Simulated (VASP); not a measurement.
# YHg2 (P6/mmm) in VASP: further runs

YHg2 is run at these levels: LDA; tasks: single point, relaxation of cell and atoms.

All numbers are computed with VASP 6.6.1; they aren't measurements. Logs are shortened: lines on timing, memory, paths and dates and some standing lists are left out, and cuts for length are marked.

## 1. The cell of the first run

The structure is hexagonal, space group P6/mmm (No. 191). The conventional cell has a = 4.790 Å, b = 4.790 Å, c = 3.357 Å, α = 90.00°, β = 90.00°, γ = 120.00°. Within 4.3 Å of Y (site symmetry 6/mmm) lie 12 Hg at 3.24 Å and 2 Y at 3.36 Å. Within 3.6 Å of Hg (site symmetry -6m2) lie 5 Hg at 2.77 to 3.36 Å and 6 Y at 3.24 Å.

## 2. Single point, LDA

File INCAR:

```
SYSTEM = YHg2
PREC = Accurate ; ENCUT = 520
EDIFF = 1E-7 ; ISMEAR = -1
SIGMA = 0.15 ; LREAL = .False.
LASPH = .True. ; NELM = 80
ALGO = Fast ; ISIF = 2
LWAVE = .False. ; LCHARG = .False.
NBANDS = 24
```

File KPOINTS:

```
regular mesh
0
Gamma
  12 12 12
  0 0 0
```

File POSCAR:

```
YHg2
1.0
    4.7902528120      0.0000000000      0.0000000000
   -2.3951264060      4.1484806257      0.0000000000
    0.0000000000      0.0000000000      3.3574943645
Y Hg
1 2
Direct
    0.0000000000      0.0000000000      0.0000000000
    0.3333333333      0.6666666667      0.5000000000
    0.6666666667      0.3333333333      0.5000000000
```

Potentials or basis: VASP PAW LDA potentials, release 64 (Y_sv, Hg).

The run is started by

```sh
$ cat potpaw_LDA.64/Y_sv/POTCAR potpaw_LDA.64/Hg/POTCAR > POTCAR
$ mpirun -np 1 vasp_std > vasp.out
```

OUTCAR:

```text
SYSTEM = YHg2
   PREC = Accurate
   ENCUT = 520
   EDIFF = 1E-7
   ISMEAR = -1
   LREAL = .False.
   LASPH = .True.
   NELM = 80
   ISIF = 2

 ion  position               nearest neighbor table
   1  0.000  0.000  0.000-   2 3.24   3 3.24   2 3.24   3 3.24   2 3.24   2 3.24   3 3.24   3 3.24
                             3 3.24   3 3.24   2 3.24   2 3.24
   2  0.333  0.667  0.500-   3 2.77   3 2.77   3 2.77   1 3.24   1 3.24   1 3.24   1 3.24   1 3.24
                             1 3.24
   3  0.667  0.333  0.500-   2 2.77   2 2.77   2 2.77   1 3.24   1 3.24   1 3.24   1 3.24   1 3.24
                             1 3.24

  LATTYP: Found a hexagonal cell.
 ALAT       =     4.7902528120
 C/A-ratio  =     0.7009012877

  Lattice vectors:

 A1 = (   4.7902528120,   0.0000000000,   0.0000000000)
 A2 = (  -2.3951264060,   4.1484806257,   0.0000000000)
 A3 = (   0.0000000000,   0.0000000000,   3.3574943645)

Analysis of symmetry for initial positions (statically):
=====================================================================
 Subroutine PRICEL returns:
 Original cell was already a primitive cell.

 Routine SETGRP: Setting up the symmetry group for a
 hexagonal supercell.

 Subroutine GETGRP returns: Found 24 space group operations
 (whereof 24 operations were pure point group operations)
 out of a pool of 24 trial point group operations.

The static configuration has the point symmetry D_6h.

Analysis of symmetry for dynamics (positions and initial velocities):
=====================================================================
 Subroutine PRICEL returns:
 Original cell was already a primitive cell.

 Routine SETGRP: Setting up the symmetry group for a
 hexagonal supercell.

 Subroutine GETGRP returns: Found 24 space group operations
 (whereof 24 operations were pure point group operations)
 out of a pool of 24 trial point group operations.

The dynamic configuration has the point symmetry D_6h.

 Subroutine INISYM returns: Found 24 space group operations
 (whereof 24 operations are pure point group operations),
 and found     1 'primitive' translations

----------------------------------------------------------------------------------------

                                     Primitive cell

  volume of cell :      66.7210

  direct lattice vectors                    reciprocal lattice vectors
     4.790252812  0.000000000  0.000000000     0.208757249  0.120526054  0.000000000
    -2.395126406  4.148480626  0.000000000     0.000000000  0.241052108  0.000000000
     0.000000000  0.000000000  3.357494364     0.000000000  0.000000000  0.297841155

  length of vectors
     4.790252812  4.790252812  3.357494364     0.241052108  0.241052108  0.297841155

  position of ions in fractional coordinates (direct lattice)
     0.000000000  0.000000000  0.000000000
     0.333333333  0.666666667  0.500000000
     0.666666667  0.333333333  0.500000000

  ion indices of the primitive-cell ions
   primitive index   ion index
                 1           1
                 2           2
                 3           3

----------------------------------------------------------------------------------------

 KPOINTS: regular mesh

Automatic generation of k-mesh.
 Grid dimensions read from file:
 generate k-points for:   12   12   12

 Generating k-lattice:

  Cartesian coordinates                     Fractional coordinates (reciprocal lattice)
     0.017396437  0.010043838  0.000000000     0.083333333  0.000000000  0.000000000
     0.000000000  0.020087676  0.000000000     0.000000000  0.083333333  0.000000000
     0.000000000  0.000000000  0.024820096     0.000000000  0.000000000  0.083333333

  Length of vectors
     0.020087676  0.020087676  0.024820096

  Shift w.r.t. Gamma in fractional coordinates (k-lattice)
     0.000000000  0.000000000  0.000000000

 Subroutine IBZKPT returns following result:
 ===========================================

 Found    133 irreducible k-points:

 Following reciprocal coordinates:
            Coordinates               Weight
  0.000000  0.000000  0.000000      1.000000
  0.083333  0.000000  0.000000      6.000000
  0.166667  0.000000  0.000000      6.000000
  0.250000 -0.000000  0.000000      6.000000
  0.333333 -0.000000  0.000000      6.000000
  0.416667  0.000000  0.000000      6.000000
[... 16 lines left out ...]
  0.250000 -0.000000  0.083333     12.000000
  0.333333 -0.000000  0.083333     12.000000
 [... further k-points ...]
   k-points           NKPTS =    133   k-points in BZ     NKDIM =    133   number of bands    NBANDS=     24
   number of dos      NEDOS =    301   number of ions     NIONS =      3
   total plane-waves  NPLWV =  36288
   dimension x,y,z NGX =    36 NGY =   36 NGZ =   28
   dimension x,y,z NGXF=    72 NGYF=   72 NGZF=   56
   ions per type =               1   2
   NGX,Y,Z   is equivalent  to a cutoff of  12.49, 12.49, 13.86 a.u.
   NGXF,Y,Z  is equivalent  to a cutoff of  24.99, 24.99, 27.73 a.u.
 SYSTEM =  YHg2
   PREC   = accura    normal or accurate (medium, high low for compatibility)
   ISTART =      0    job   : 0-new  1-cont  2-samecut
   ICHARG =      2    charge: 1-file 2-atom 10-const
   ISPIN  =      1    spin polarized calculation?
   LNONCOLLINEAR =      F non collinear calculations
   LSORBIT =      F    spin-orbit coupling
   LASPH  =      T    aspherical Exc in radial PAW
   ENCUT  =  520.0 eV  38.22 Ry    6.18 a.u.   8.91  8.91  6.24*2*pi/ulx,y,z
   NELM   =     80;   NELMIN=  2; NELMDL= -5     # of ELM steps
   EDIFF  = 0.1E-06   stopping-criterion for ELM
   LREAL  =      F    real-space projection
   EDIFFG = 0.1E-05   stopping-criterion for IOM
   NSW    =      0    number of steps for IOM
   IBRION =     -1    ionic relax: 0-MD 1-quasi-New 2-CG
   NFREE  =      0    steps in history (QN), initial steepest desc. (CG)
   ISIF   =      2    stress and relaxation
   ISYM   =      2    0-nonsym 1-usesym 2-fastsym
   POTIM  = 0.5000    time-step for ionic-motion
   TEBEG  =    0.0;   TEEND  =   0.0 temperature during run
   PSTRESS=    0.0 pullay stress
   NELECT =      35.0000    total number of electrons
   NUPDOWN=      -1.0000    fix difference up-down
   EMIN   =  10.00;   EMAX   =-10.00  energy-range for DOS
   EFERMI =   0.00;   METHOD = LEGACY
   ISMEAR =    -1;   SIGMA  =   0.15  broadening in eV -4-tet -1-fermi 0-gaus
   EFERMI_NEDOS =   21; number of points for ismear=-14 and -15
   IALGO  =     68    algorithm
   IMIX   =      4    mixing-type and parameters
     AMIX     =   0.40;   BMIX     =  1.00
     AMIX_MAG =   1.60;   BMIX_MAG =  1.00
  volume/ion in A,a.u.               =      22.24       150.09
  Fermi-wavevector in a.u.,A,eV,Ry     =   1.320312  2.495028 23.718001  1.743224
  Thomas-Fermi vector in A             =   2.450147
   LORBIT       =      0    0 simple, 1 ext, 2 COOP (PROOUT), +10 PAW based schemes
   GGA     = CA    functional components
   LHFCALC =     F    Hartree Fock is set to
   AEXX    =    0.0000 exact exchange contribution
   IVDW    =     0    specifies the selected vdW correction
   LEPSILON=     F    determine dielectric tensor
   LRPA    =     F    only Hartree local field effects (RPA)
 non-spin polarized calculation
 RMM-DIIS sequential band-by-band and
  energy-cutoff  :      520.00
  volume of cell :       66.72
 maximum number of plane-waves:      1824
 NGX is ok and might be reduce to    36

 number of electron      35.0000008 magnetization

 Free energy of the ion-electron system (eV)
  ---------------------------------------------------
  ext. energy  EPLUGINS =         0.00000000
  ---------------------------------------------------
  free energy    TOTEN  =       -10.70036712 eV

  energy without entropy =      -10.56862892  energy(sigma->0) =      -10.63449802

 E-fermi :   4.2750     XC(G=0): -11.4379

 val. band max:        4.2688609134   @ k =   0.0833   0.0000   0.2500
 cond. band min:       4.2774401155   @ k =   0.2500   0.1667   0.3333
 fundamental gap:      0.0085792021
 Fermi energy:         4.2749821081

 k-point     1 :       0.0000    0.0000    0.0000
  band No.  band energies     occupation
      1     -38.5212      2.00000
      2     -18.6741      2.00000
      3     -18.6741      2.00000
      4     -18.3661      2.00000
      5      -5.2001      2.00000
      6      -4.1384      2.00000
[... 16 lines left out ...]
     23       8.9765      0.00000
     24       9.8468      0.00000

 k-point     2 :       0.0833    0.0000    0.0000
  band No.  band energies     occupation
      1     -38.5211      2.00000
      2     -18.6765      2.00000
      3     -18.6743      2.00000
      4     -18.3662      2.00000
      5      -5.1280      2.00000
      6      -4.1224      2.00000
[... 16 lines left out ...]
     23       8.6878      0.00000
     24      10.1556      0.00000

 k-point     3 :       0.1667    0.0000    0.0000
  band No.  band energies     occupation
      1     -38.5209      2.00000
      2     -18.6831      2.00000
      3     -18.6749      2.00000
      4     -18.3664      2.00000
      5      -4.9262      2.00000
      6      -4.0813      2.00000
[... 16 lines left out ...]
     23       8.0758      0.00000
     24      10.8678      0.00000
[... 514 lines left out ...]
 k-point    23 :       0.2500   -0.0000    0.0833
  band No.  band energies     occupation
      1     -38.5173      2.00000
      2     -18.6868      2.00000
      3     -18.6713      2.00000
      4     -18.4069      2.00000
      5      -4.6286      2.00000
      6      -4.1581      2.00000
[... 16 lines left out ...]
     23       8.3989      0.00000
     24      10.5291      0.00000

 k-point    24 :       0.3333   -0.0000    0.0833
  band No.  band energies     occupation
      1     -38.5170      2.00000
      2     -18.6953      2.00000
      3     -18.6723      2.00000
      4     -18.4069      2.00000
      5      -4.4872      2.00000
      6      -4.2154      2.00000
[... 16 lines left out ...]
     23       8.6574      0.00000
     24      11.2786      0.00000

 [... further k-points ...]

------------------------ aborting loop because EDIFF is reached ----------------------------------------

  FORCE on cell =-STRESS in cart. coord.  units (eV):
  Direction    XX          YY          ZZ          XY          YZ          ZX
  --------------------------------------------------------------------------------------
  -------------------------------------------------------------------------------------
  Total        0.4110929      0.4110929      0.1280749      0.0000000      0.0000000      0.0000000
  in kB        9.8716054      9.8716054      3.0754720      0.0000000      0.0000000      0.0000000
  external PRESSURE =       7.6062276 kB  Pullay stress =       0.0000000 kB

 VOLUME and BASIS-vectors are now :
 -----------------------------------------------------------------------------
  energy-cutoff  :      520.00
  volume of cell :       66.72
      direct lattice vectors                 reciprocal lattice vectors
     4.790252812  0.000000000  0.000000000     0.208757249  0.120526054  0.000000000
    -2.395126406  4.148480626  0.000000000     0.000000000  0.241052108  0.000000000
     0.000000000  0.000000000  3.357494364     0.000000000  0.000000000  0.297841155

 POSITION                                       TOTAL-FORCE (eV/Angst)
 -----------------------------------------------------------------------------------
      0.00000      0.00000      0.00000         0.000000      0.000000      0.000000
     -0.00000      2.76565      1.67875        -0.000000      0.000000     -0.000000
      2.39513      1.38283      1.67875         0.000000      0.000000      0.000000
 -----------------------------------------------------------------------------------
    total drift:                                0.000000     -0.000000     -0.000000

  FREE ENERGIE OF THE ION-ELECTRON SYSTEM (eV)
  ---------------------------------------------------
  free  energy   TOTEN  =       -10.7003671153 eV

  energy  without entropy=      -10.5686289156  energy(sigma->0) =      -10.63449802
```

It took 1.9 min on 1 thread of Intel Xeon 6975P-C (Granite Rapids), shared host; peak memory 0.34 GiB.

Results:

```
Free energy            : -10.7004 eV
Pressure               : 0.8 GPa
Band gap on the k mesh : zero (an odd number of electrons rules out a gap without spin polarisation)
```

Levels at points of the mesh, in eV from the Fermi level:
```
           k point  band 14  band 15  band 16  band 17  band 18  band 19  band 20  band 21
(0.00, 0.00, 0.00)    -6.86    -6.86    -1.11    -1.11    -0.25     0.34     3.66     3.66
(0.50, 0.00, 0.00)    -6.69    -6.03    -5.52    -0.72    -0.50     1.50     2.02     2.68
(0.00, 0.00, 0.50)    -6.30    -4.94    -3.67     0.99     0.99     2.51     2.51     3.09
(0.50, 0.00, 0.50)    -6.31    -4.50    -2.94    -1.53    -0.89    -0.85     2.87     3.07
```

Caveat: spin-orbit coupling is left out, which moves the levels of the heavy elements.

(Part 1 of 2 ends here.)
